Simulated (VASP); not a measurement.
# W (Fm-3m) in VASP: density of states with PBE

Aim: the density of states of W with PBE.

All numbers are computed with VASP 6.6.1; they aren't measurements. Logs are shortened: lines on timing, memory, paths and dates and some standing lists are left out, and cuts for length are marked.

## Step 1: The cell of the first run

Symmetry: Fm-3m, No. 225, cubic system. The conventional cell has a = 4.037 Å, b = 4.037 Å, c = 4.037 Å, α = 90.00°, β = 90.00°, γ = 90.00°. W (site symmetry m-3m) has 12 W at 2.85 Å within 3.8 Å.

## Step 2: Density of states, PBE

POSCAR reads:

```
W
1.0
    0.0000000000      2.0183109890      2.0183109890
    2.0183109890      0.0000000000      2.0183109890
    2.0183109890      2.0183109890      0.0000000000
W
1
Direct
    0.0000000000      0.0000000000      0.0000000000
```

INCAR.step1 reads:

```
SYSTEM = W
PREC = Accurate ; ENCUT = 520
EDIFF = 1E-6 ; ISMEAR = -1
SIGMA = 0.05 ; LREAL = .False.
LASPH = .True. ; NELM = 60
ALGO = Normal ; ISIF = 2
LWAVE = .False. ; LCHARG = .True.
LMAXMIX = 4 ; GGA = PE
NBANDS = 13
```

KPOINTS.step1 reads:

```
regular mesh
0
Gamma
  16 16 16
  0 0 0
```

INCAR.step2 reads:

```
SYSTEM = W
PREC = Accurate ; ENCUT = 520
EDIFF = 1E-6 ; ISMEAR = -5
SIGMA = 0.05 ; LREAL = .False.
LASPH = .True. ; NELM = 60
ALGO = Normal ; ISIF = 2
LWAVE = .False. ; LCHARG = .False.
LMAXMIX = 4 ; GGA = PE
LORBIT = 11 ; NBANDS = 13
NEDOS = 2001 ; ICHARG = 11
```

KPOINTS.step2 reads:

```
regular mesh
0
Gamma
  24 24 24
  0 0 0
```

Potentials or basis: VASP PAW PBE potentials, release 64 (W_sv).

Command:

```bash
$ cat potpaw_PBE.64/W_sv/POTCAR > POTCAR
$ cp INCAR.step1 INCAR
$ cp KPOINTS.step1 KPOINTS
$ mpirun -np 1 vasp_std > vasp.out
$ cp INCAR.step2 INCAR
$ cp KPOINTS.step2 KPOINTS
$ mpirun -np 1 vasp_std > vasp.out
```

OUTCAR:

```text
SYSTEM = W
   PREC = Accurate
   ENCUT = 520
   EDIFF = 1E-6
   ISMEAR = -5
   LREAL = .False.
   LASPH = .True.
   NELM = 60
   ISIF = 2
   GGA = PE
   LORBIT = 11
   ICHARG = 11

 ion  position               nearest neighbor table
   1  0.000  0.000  0.000-

  LATTYP: Found a face centered cubic cell.
 ALAT       =     4.0366219780

  Lattice vectors:

 A1 = (   0.0000000000,   2.0183109890,   2.0183109890)
 A2 = (   2.0183109890,   0.0000000000,   2.0183109890)
 A3 = (   2.0183109890,   2.0183109890,   0.0000000000)

Analysis of symmetry for initial positions (statically):
=====================================================================
 Subroutine PRICEL returns:
 Original cell was already a primitive cell.

 Routine SETGRP: Setting up the symmetry group for a
 face centered cubic supercell.

 Subroutine GETGRP returns: Found 48 space group operations
 (whereof 48 operations were pure point group operations)
 out of a pool of 48 trial point group operations.

The static configuration has the point symmetry O_h .

Analysis of symmetry for dynamics (positions and initial velocities):
=====================================================================
 Subroutine PRICEL returns:
 Original cell was already a primitive cell.

 Routine SETGRP: Setting up the symmetry group for a
 face centered cubic supercell.

 Subroutine GETGRP returns: Found 48 space group operations
 (whereof 48 operations were pure point group operations)
 out of a pool of 48 trial point group operations.

The dynamic configuration has the point symmetry O_h .

 Subroutine INISYM returns: Found 48 space group operations
 (whereof 48 operations are pure point group operations),
 and found     1 'primitive' translations

----------------------------------------------------------------------------------------

                                     Primitive cell

  volume of cell :      16.4435

  direct lattice vectors                    reciprocal lattice vectors
     0.000000000  2.018310989  2.018310989    -0.247731892  0.247731892  0.247731892
     2.018310989  0.000000000  2.018310989     0.247731892 -0.247731892  0.247731892
     2.018310989  2.018310989  0.000000000     0.247731892  0.247731892 -0.247731892

  length of vectors
     2.854322774  2.854322774  2.854322774     0.429084224  0.429084224  0.429084224

  position of ions in fractional coordinates (direct lattice)
     0.000000000  0.000000000  0.000000000

  ion indices of the primitive-cell ions
   primitive index   ion index
                 1           1

----------------------------------------------------------------------------------------

 KPOINTS: regular mesh

Automatic generation of k-mesh.
 Grid dimensions read from file:
 generate k-points for:   24   24   24

 Generating k-lattice:

  Cartesian coordinates                     Fractional coordinates (reciprocal lattice)
    -0.010322162  0.010322162  0.010322162     0.041666667  0.000000000  0.000000000
     0.010322162 -0.010322162  0.010322162     0.000000000  0.041666667  0.000000000
     0.010322162  0.010322162 -0.010322162     0.000000000  0.000000000  0.041666667

  Length of vectors
     0.017878509  0.017878509  0.017878509

  Shift w.r.t. Gamma in fractional coordinates (k-lattice)
     0.000000000  0.000000000  0.000000000

 TETIRR: Found   1864 inequivalent tetrahedra from    82944

 Subroutine IBZKPT returns following result:
 ===========================================

 Found    413 irreducible k-points:

 Following reciprocal coordinates:
            Coordinates               Weight
  0.000000  0.000000  0.000000      1.000000
  0.041667  0.000000  0.000000      8.000000
  0.083333  0.000000  0.000000      8.000000
  0.125000  0.000000  0.000000      8.000000
  0.166667  0.000000  0.000000      8.000000
  0.208333  0.000000  0.000000      8.000000
[... 16 lines left out ...]
  0.416667  0.041667  0.000000     24.000000
  0.458333  0.041667  0.000000     24.000000
 [... further k-points ...]
   k-points           NKPTS =    413   k-points in BZ     NKDIM =    413   number of bands    NBANDS=     13
   number of dos      NEDOS =   2001   number of ions     NIONS =      1
   total plane-waves  NPLWV =  13824
   dimension x,y,z NGX =    24 NGY =   24 NGZ =   24
   dimension x,y,z NGXF=    48 NGYF=   48 NGZF=   48
   ions per type =               1
   NGX,Y,Z   is equivalent  to a cutoff of  13.98, 13.98, 13.98 a.u.
   NGXF,Y,Z  is equivalent  to a cutoff of  27.96, 27.96, 27.96 a.u.
 SYSTEM =  W
   PREC   = accura    normal or accurate (medium, high low for compatibility)
   ISTART =      0    job   : 0-new  1-cont  2-samecut
   ICHARG =     11    charge: 1-file 2-atom 10-const
   ISPIN  =      1    spin polarized calculation?
   LNONCOLLINEAR =      F non collinear calculations
   LSORBIT =      F    spin-orbit coupling
   LASPH  =      T    aspherical Exc in radial PAW
   ENCUT  =  520.0 eV  38.22 Ry    6.18 a.u.   5.31  5.31  5.31*2*pi/ulx,y,z
   NELM   =     60;   NELMIN=  2; NELMDL=  0     # of ELM steps
   EDIFF  = 0.1E-05   stopping-criterion for ELM
   LREAL  =      F    real-space projection
   EDIFFG = 0.1E-04   stopping-criterion for IOM
   NSW    =      0    number of steps for IOM
   IBRION =     -1    ionic relax: 0-MD 1-quasi-New 2-CG
   NFREE  =      0    steps in history (QN), initial steepest desc. (CG)
   ISIF   =      2    stress and relaxation
   ISYM   =      2    0-nonsym 1-usesym 2-fastsym
   POTIM  = 0.5000    time-step for ionic-motion
   TEBEG  =    0.0;   TEEND  =   0.0 temperature during run
   PSTRESS=    0.0 pullay stress
   NELECT =      14.0000    total number of electrons
   NUPDOWN=      -1.0000    fix difference up-down
   EMIN   =  10.00;   EMAX   =-10.00  energy-range for DOS
   EFERMI =   0.00;   METHOD = LEGACY
   ISMEAR =    -5;   SIGMA  =   0.05  broadening in eV -4-tet -1-fermi 0-gaus
   EFERMI_NEDOS =   21; number of points for ismear=-14 and -15
   IALGO  =     38    algorithm
   IMIX   =      4    mixing-type and parameters
     AMIX     =   0.40;   BMIX     =  1.00
     AMIX_MAG =   1.60;   BMIX_MAG =  1.00
  volume/ion in A,a.u.               =      16.44       110.97
  Fermi-wavevector in a.u.,A,eV,Ry     =   1.551623  2.932142 32.756470  2.407533
  Thomas-Fermi vector in A             =   2.656115
   LORBIT       =     11    0 simple, 1 ext, 2 COOP (PROOUT), +10 PAW based schemes
   GGA     = PE    functional components
   LHFCALC =     F    Hartree Fock is set to
   AEXX    =    0.0000 exact exchange contribution
   IVDW    =     0    specifies the selected vdW correction
   LEPSILON=     F    determine dielectric tensor
   LRPA    =     F    only Hartree local field effects (RPA)
 non-spin polarized calculation
 Fermi weights with tetrahedron method with Bloechl corrections
  energy-cutoff  :      520.00
  volume of cell :       16.44
 maximum number of plane-waves:       459
 NGX is ok and might be reduce to    24

 number of electron      14.0000002 magnetization

 Free energy of the ion-electron system (eV)
  ---------------------------------------------------
  ext. energy  EPLUGINS =         0.00000000
  ---------------------------------------------------
  free energy    TOTEN  =       -12.47066323 eV

  energy without entropy =      -12.47066323  energy(sigma->0) =      -12.47066323

 E-fermi :  10.4575     XC(G=0): -13.4238

 val. band max:       10.4784014919   @ k =   0.4583   0.3750   0.0833
 cond. band min:      10.4428097480   @ k =  -0.3750   0.1667   0.0417
 fundamental gap:     -0.0355917438
 Fermi energy:        10.4575342904

 k-point     1 :       0.0000    0.0000    0.0000
  band No.  band energies     occupation
      1     -63.2090      2.00000
      2     -26.8430      2.00000
      3     -26.8430      2.00000
      4     -26.8430      2.00000
      5       1.4798      2.00000
      6       9.9096      2.00000
      7       9.9096      2.00000
      8       9.9096      2.00000
      9      13.0269      0.00000
     10      13.0269      0.00000
     11      23.2461      0.00000
     12      28.4547      0.00000
     13      28.4547      0.00000

 k-point     2 :       0.0417    0.0000    0.0000
  band No.  band energies     occupation
      1     -63.2072      2.00000
      2     -26.8638      2.00000
      3     -26.8456      2.00000
      4     -26.8456      2.00000
      5       1.5565      2.00000
      6       9.8488      2.00000
      7       9.9461      2.00000
      8       9.9461      2.00000
      9      12.9927      0.00000
     10      12.9927      0.00000
     11      23.4021      0.00000
     12      28.0819      0.00000
     13      28.5986      0.00000

 k-point     3 :       0.0833    0.0000    0.0000
  band No.  band energies     occupation
      1     -63.2020      2.00000
      2     -26.9244      2.00000
      3     -26.8534      2.00000
      4     -26.8534      2.00000
      5       1.7819      2.00000
      6       9.6810      2.00000
      7      10.0478      2.00000
      8      10.0478      2.00000
      9      12.9038      0.00000
     10      12.9038      0.00000
     11      23.8452      0.00000
     12      27.2670      0.00000
     13      29.0218      0.00000
[... 305 lines left out ...]
 k-point    23 :       0.4167    0.0417    0.0000
  band No.  band energies     occupation
      1     -63.1124      2.00000
      2     -27.8795      2.00000
      3     -26.9938      2.00000
      4     -26.9880      2.00000
      5       4.8741      2.00000
      6       9.6967      2.00000
      7       9.9066      2.00000
      8      10.1669      2.09529
      9      14.7982      0.00000
     10      15.1318      0.00000
     11      21.4358      0.00000
     12      24.1240      0.00000
     13      29.8862      0.00000

 k-point    24 :       0.4583    0.0417    0.0000
  band No.  band energies     occupation
      1     -63.1061      2.00000
      2     -27.9433      2.00000
      3     -27.0005      2.00000
      4     -26.9996      2.00000
      5       4.9245      2.00000
      6       9.6155      2.00000
      7       9.8059      2.00000
      8      10.6835      0.05084
      9      15.2843      0.00000
     10      15.4227      0.00000
     11      20.9598      0.00000
     12      23.3878      0.00000
     13      29.2672      0.00000

 [... further k-points ...]

------------------------ aborting loop because EDIFF is reached ----------------------------------------

  FORCE on cell =-STRESS in cart. coord.  units (eV):
  Direction    XX          YY          ZZ          XY          YZ          ZX
  --------------------------------------------------------------------------------------
  -------------------------------------------------------------------------------------
  Total        0.0303498      0.0303498      0.0303498     -0.0000000      0.0000000      0.0000000
  in kB        2.9571440      2.9571440      2.9571440     -0.0000000      0.0000000      0.0000000
  external PRESSURE =       2.9571440 kB  Pullay stress =       0.0000000 kB

 VOLUME and BASIS-vectors are now :
 -----------------------------------------------------------------------------
  energy-cutoff  :      520.00
  volume of cell :       16.44
      direct lattice vectors                 reciprocal lattice vectors
     0.000000000  2.018310989  2.018310989    -0.247731892  0.247731892  0.247731892
     2.018310989  0.000000000  2.018310989     0.247731892 -0.247731892  0.247731892
     2.018310989  2.018310989  0.000000000     0.247731892  0.247731892 -0.247731892

 POSITION                                       TOTAL-FORCE (eV/Angst)
 -----------------------------------------------------------------------------------
      0.00000      0.00000      0.00000         0.000000      0.000000      0.000000
 -----------------------------------------------------------------------------------
    total drift:                               -0.000000      0.000000      0.000000

  FREE ENERGIE OF THE ION-ELECTRON SYSTEM (eV)
  ---------------------------------------------------
  free  energy   TOTEN  =       -12.4706632252 eV

  energy  without entropy=      -12.4706632252  energy(sigma->0) =      -12.47066323

 total charge

# of ion       s       p       d       tot
------------------------------------------
    1        2.406   6.310   3.310  12.026
```

Wall time 98 s (1 thread of Intel Xeon 8259CL, shared host); peak memory 0.2 GiB.

What came out:

```
Valence electrons inside the program's atomic spheres : W 12.03
```

Caveat: spin-orbit coupling is left out, which moves the levels of the heavy elements; tetrahedron occupations give inexact forces and stress in metals.
